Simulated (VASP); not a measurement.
# VN2 (Ibam) in VASP: further runs, part 2 of 2

VASP 6.6.1. The steps go on from the part before.

### 4 Single point, PBE (strain -0.0100 x Voigt [1, -1, 0, 0, 0, 0])

INCAR reads:

```
ALGO = Normal ; EDIFF = 1E-7
ENCUT = 520 ; GGA = PE
ISIF = 2 ; ISMEAR = 0
LASPH = T ; LCHARG = T
LELF = T ; LREAL = F
LVHAR = T ; LWAVE = F
NBANDS = 32 ; NELM = 100
PREC = Accurate ; SIGMA = 0.15
```

KPOINTS reads:

```
k-points
0
Gamma
  16 16 16
```

POSCAR reads:

```
VN2
1.0
   -2.1318154997      2.1748824795      2.4842410747
    2.1318154997     -2.1748824795      2.4842410747
    2.1318154997      2.1748824795     -2.4842410747
V N
2 4
Direct
    0.2500000000      0.2500000000      0.0000000000
    0.7500000000      0.7500000000      0.0000000000
    0.1135731475      0.6135731475      0.7271462950
    0.6135731475      0.8864268525      0.5000000000
    0.8864268525      0.3864268525      0.2728537050
    0.3864268525      0.1135731475      0.5000000000
```

Potentials or basis: VASP PAW PBE potentials, release 64 (V_sv, N).

Run with:

```bash
cat potpaw_PBE.64/V_sv/POTCAR potpaw_PBE.64/N/POTCAR > POTCAR
mpirun -np 1 vasp_std > vasp.out
```

OUTCAR:

```text
EDIFF = 1E-7
   ENCUT = 520
   GGA = PE
   ISIF = 2
   ISMEAR = 0
   LASPH = T
   LREAL = F
   NELM = 100
   PREC = Accurate

 ion  position               nearest neighbor table
   1  0.250  0.250  0.000-   5 2.12   6 2.12   3 2.12   4 2.12   6 2.15   3 2.15   5 2.15   4 2.15
                             2 2.48   2 2.48
   2  0.750  0.750  0.000-   5 2.12   3 2.12   4 2.12   6 2.12   5 2.15   4 2.15   6 2.15   3 2.15
                             1 2.48   1 2.48
   3  0.114  0.614  0.727-   5 1.38   2 2.12   1 2.12   2 2.15   1 2.15
   4  0.614  0.886  0.500-   6 1.38   2 2.12   1 2.12   2 2.15   1 2.15
   5  0.886  0.386  0.273-   3 1.38   1 2.12   2 2.12   2 2.15   1 2.15
   6  0.386  0.114  0.500-   4 1.38   1 2.12   2 2.12   1 2.15   2 2.15

  LATTYP: Found a body centered orthorhombic cell.
 ALAT       =     4.2636309994
 B/A-ratio  =     1.0202020202
 C/A-ratio  =     1.1653171088

  Lattice vectors:

 A1 = (  -2.1318154997,   2.1748824795,   2.4842410747)
 A2 = (   2.1318154997,  -2.1748824795,   2.4842410747)
 A3 = (   2.1318154997,   2.1748824795,  -2.4842410747)

Analysis of symmetry for initial positions (statically):
=====================================================================
 Subroutine PRICEL returns:
 Original cell was already a primitive cell.

 Routine SETGRP: Setting up the symmetry group for a
 body centered orthorhombic supercell.

 Subroutine GETGRP returns: Found  8 space group operations
 (whereof  4 operations were pure point group operations)
 out of a pool of  8 trial point group operations.

The static configuration has the point symmetry C_2h.
 The point group associated with its full space group is D_2h.

Analysis of symmetry for dynamics (positions and initial velocities):
=====================================================================
 Subroutine PRICEL returns:
 Original cell was already a primitive cell.

 Routine SETGRP: Setting up the symmetry group for a
[... 131 lines left out ...]
   EFERMI_NEDOS =   21; number of points for ismear=-14 and -15
   IALGO  =     38    algorithm
   IMIX   =      4    mixing-type and parameters
     AMIX     =   0.40;   BMIX     =  1.00
     AMIX_MAG =   1.60;   BMIX_MAG =  1.00
  volume/ion in A,a.u.               =       7.68        51.82
  Fermi-wavevector in a.u.,A,eV,Ry     =   1.636243  3.092050 36.426745  2.677290
  Thomas-Fermi vector in A             =   2.727582
   LORBIT       =      0    0 simple, 1 ext, 2 COOP (PROOUT), +10 PAW based schemes
   GGA     = PE    functional components
   LHFCALC =     F    Hartree Fock is set to
   AEXX    =    0.0000 exact exchange contribution
   IVDW    =     0    specifies the selected vdW correction
   LEPSILON=     F    determine dielectric tensor
   LRPA    =     F    only Hartree local field effects (RPA)
 non-spin polarized calculation
 Gauss-broadening in eV      SIGMA  =   0.15
  energy-cutoff  :      520.00
  volume of cell :       46.07
 maximum number of plane-waves:      1262
 NGX is ok and might be reduce to    30

 number of electron      46.0000007 magnetization

 Free energy of the ion-electron system (eV)
  ---------------------------------------------------
  ext. energy  EPLUGINS =         0.00000000
  ---------------------------------------------------
  free energy    TOTEN  =       -53.34762593 eV

  energy without entropy =      -53.32012519  energy(sigma->0) =      -53.33387556

 E-fermi :  11.4542     XC(G=0): -13.6637

 val. band max:       11.4495340752   @ k =  -0.3125  -0.2500   0.0625
 cond. band min:      11.4546851576   @ k =  -0.4375   0.4375   0.4375
 fundamental gap:      0.0051510824
 Fermi energy:        11.4541617769

 k-point     1 :       0.0000    0.0000    0.0000
  band No.  band energies     occupation
      1     -54.1467      2.00000
      2     -53.9819      2.00000
      3     -28.2402      2.00000
      4     -28.0108      2.00000
      5     -28.0008      2.00000
      6     -27.9804      2.00000
[... 829 lines left out ...]
     31      13.8853      0.00000
     32      15.7091      0.00000

 [... further k-points ...]
[... 5 lines left out ...]
  --------------------------------------------------------------------------------------
  -------------------------------------------------------------------------------------
  Total        1.5679163     -1.0761731      0.2710277      0.0000000      0.0000000      0.0000000
  in kB       54.5248300    -37.4242891      9.4250816      0.0000000      0.0000000      0.0000000
  external PRESSURE =       8.8418741 kB  Pullay stress =       0.0000000 kB

 VOLUME and BASIS-vectors are now :
 -----------------------------------------------------------------------------
  energy-cutoff  :      520.00
  volume of cell :       46.07
      direct lattice vectors                 reciprocal lattice vectors
    -2.131815500  2.174882479  2.484241075     0.000000000  0.229897479  0.201268711
     2.131815500 -2.174882479  2.484241075     0.234541873  0.000000000  0.201268711
     2.131815500  2.174882479 -2.484241075     0.234541873  0.229897479  0.000000000

 POSITION                                       TOTAL-FORCE (eV/Angst)
 -----------------------------------------------------------------------------------
      0.00000      0.00000      1.24212         0.000000     -0.000000     -0.000000
      0.00000      0.00000      3.72636         0.000000     -0.000000     -0.000000
      2.61605      0.49402      0.00000         0.117245     -0.053186      0.000000
      1.64758      0.49402      2.48424        -0.117245     -0.053186     -0.000000
     -0.48423      1.68087      2.48424        -0.117245      0.053186     -0.000000
      0.48423      1.68087      0.00000         0.117245      0.053186      0.000000
 -----------------------------------------------------------------------------------
    total drift:                                0.000000     -0.000000      0.000000

  FREE ENERGIE OF THE ION-ELECTRON SYSTEM (eV)
  ---------------------------------------------------
  free  energy   TOTEN  =       -53.3476259329 eV

  energy  without entropy=      -53.3201251894  energy(sigma->0) =      -53.33387556
```

stdout:

```text
POSCAR found type information on POSCAR V N
 POSCAR found :  2 types and       6 ions
 scaLAPACK will be used
 LDA part: xc-table for (Slater+PW92), standard interpolation
 POSCAR, INCAR and KPOINTS ok, starting setup
 FFT: planning ... GRIDC
 FFT: planning ... GRID_SOFT
 FFT: planning ... GRID
 WAVECAR not read
 entering main loop
```

It took 27 min on 1 thread of Intel Xeon Platinum 8259CL at 2.50GHz (Skylake/Cascade Lake), shared host; peak memory 0.74 GiB.

What came out:

```yaml
Free_energy: -53.3476 eV
Pressure: 0.9 GPa
Largest_force: 0.129 eV/Å
Band_gap_on_the_k_mesh: zero (bands 23 and 24 overlap by 0.43 eV)
```

Forces on the atoms (eV/Å):
```
V    0.000  0.000  0.000
V    0.000  0.000  0.000
N    0.117 -0.053  0.000
N   -0.117 -0.053  0.000
N   -0.117  0.053  0.000
N    0.117  0.053  0.000
```

Levels at points of the mesh, in eV from the Fermi level:
```tsv
k point	band 21	band 22	band 23	band 24	band 25	band 26
(0.00, 0.00, 0.00)	-2.66	-2.59	-2.40	0.77	0.96	0.97
(0.50, 0.00, 0.00)	-3.09	-3.09	0.20	0.20	0.77	0.77
(0.00, 0.50, 0.00)	-3.10	-3.10	0.12	0.12	0.73	0.73
(0.50, 0.50, 0.00)	-2.74	-2.60	-1.30	0.02	0.84	1.11
(0.50, 0.50, 0.50)	-2.02	-0.23	-0.18	-0.15	-0.03	0.03
```

Caveat: the cell differs from its parent crystal (strain -0.0100 x Voigt [1, -1, 0, 0, 0, 0]); the stress differs along the axes, from -4 to 5 GPa; the run has no spin polarisation.

### 5 Single point, PBE (strain +0.0050 x Voigt [1, -1, 0, 0, 0, 0])

INCAR reads:

```
PREC = Accurate ; ENCUT = 520
EDIFF = 1E-6 ; ISMEAR = 0
SIGMA = 0.15 ; LREAL = F
LASPH = T ; NELM = 100
ALGO = Normal ; ISIF = 2
LWAVE = F ; LCHARG = F
GGA = PE ; NBANDS = 32
```

KPOINTS reads:

```
regular mesh
0
Gamma
  16 16 16
```

Edit POSCAR of step 4 so:

```diff
@@ -2,5 +2,5 @@
 1.0
-   -2.1318154997      2.1748824795      2.4842410747
-    2.1318154997     -2.1748824795      2.4842410747
-    2.1318154997      2.1748824795     -2.4842410747
+   -2.1641157345      2.1425822447      2.4842410747
+    2.1641157345     -2.1425822447      2.4842410747
+    2.1641157345      2.1425822447     -2.4842410747
 V N
```

Run with:

```bash
cat potpaw_PBE.64/V_sv/POTCAR potpaw_PBE.64/N/POTCAR > POTCAR
mpirun -np 1 vasp_std > vasp.out
```

Run time: 23 min. Hardware: 1 thread of Intel Xeon Platinum 8259CL at 2.50GHz (Skylake/Cascade Lake), shared host; peak memory 0.74 GiB.

Results (log left out):

```yaml
Free_energy: -53.3576 eV
Pressure: 0.7 GPa
Largest_force: 0.077 eV/Å
Band_gap_on_the_k_mesh: zero (bands 23 and 24 overlap by 0.42 eV)
```

Forces on the atoms (eV/Å):
```
V    0.000  0.000  0.000
V    0.000  0.000  0.000
N   -0.009  0.076  0.000
N    0.009  0.076  0.000
N    0.009 -0.076  0.000
N   -0.009 -0.076  0.000
```

Stress tensor (GPa, compression positive):
```
-1.59  0.00  0.00
 0.00  3.01  0.00
 0.00  0.00  0.78
```

Levels at points of the mesh, in eV from the Fermi level:
| k point | band 19 | band 20 | band 21 | band 22 | band 23 | band 24 | band 25 | band 26 | band 27 | band 28 |
| --- | --- | --- | --- | --- | --- | --- | --- | --- | --- | --- |
| (0.00, 0.00, 0.00) | -3.21 | -2.93 | -2.62 | -2.60 | -2.47 | 0.77 | 0.96 | 0.97 | 1.30 | 1.94 |
| (0.50, 0.00, 0.00) | -3.32 | -3.32 | -3.10 | -3.10 | 0.14 | 0.14 | 0.74 | 0.74 | 1.05 | 1.05 |
| (0.00, 0.50, 0.00) | -3.36 | -3.36 | -3.09 | -3.09 | 0.18 | 0.18 | 0.76 | 0.76 | 1.04 | 1.04 |
| (0.50, 0.50, 0.00) | -4.84 | -4.61 | -2.74 | -2.60 | -1.30 | 0.02 | 0.84 | 1.11 | 1.84 | 2.16 |
| (0.50, 0.50, 0.50) | -4.66 | -2.05 | -2.03 | -0.23 | -0.18 | -0.15 | -0.04 | 0.03 | 1.78 | 1.96 |

Caveat: the cell differs from its parent crystal (strain +0.0050 x Voigt [1, -1, 0, 0, 0, 0]); the run has no spin polarisation.

### 6 Summary

| cell | gap on the mesh (eV) | pressure (GPa) | largest force (eV/Å) |
| --- | --- | --- | --- |
| a = 3.931 Å, angles 115.1, 112.1, 101.6°, 6 atoms | none | 1.2 | 0.24 |
| a = 3.930 Å, angles 112.4, 114.7, 101.6°, 6 atoms | none | 1.0 | 0.19 |
| a = 3.930 Å, angles 114.3, 112.8, 101.6°, 6 atoms | none | 0.9 | 0.13 |
| a = 3.930 Å, angles 113.2, 113.9, 101.6°, 6 atoms | none | 0.7 | 0.08 |

Alike in all rows: task single point; level PBE; potentials or basis VASP PAW PBE potentials, release 64 (V_sv, N); no spin polarisation; k mesh 16 × 16 × 16; cutoff (eV) 520; smearing gaussian 0.15 eV.

Caveats: the run has no spin polarisation; the stress differs along the axes, from -8 to 10 GPa (at least some runs); the stress differs along the axes, from -6 to 8 GPa (at least some runs); the stress differs along the axes, from -4 to 5 GPa (at least some runs).

Absolute energies hang on the potentials; compare differences alone.
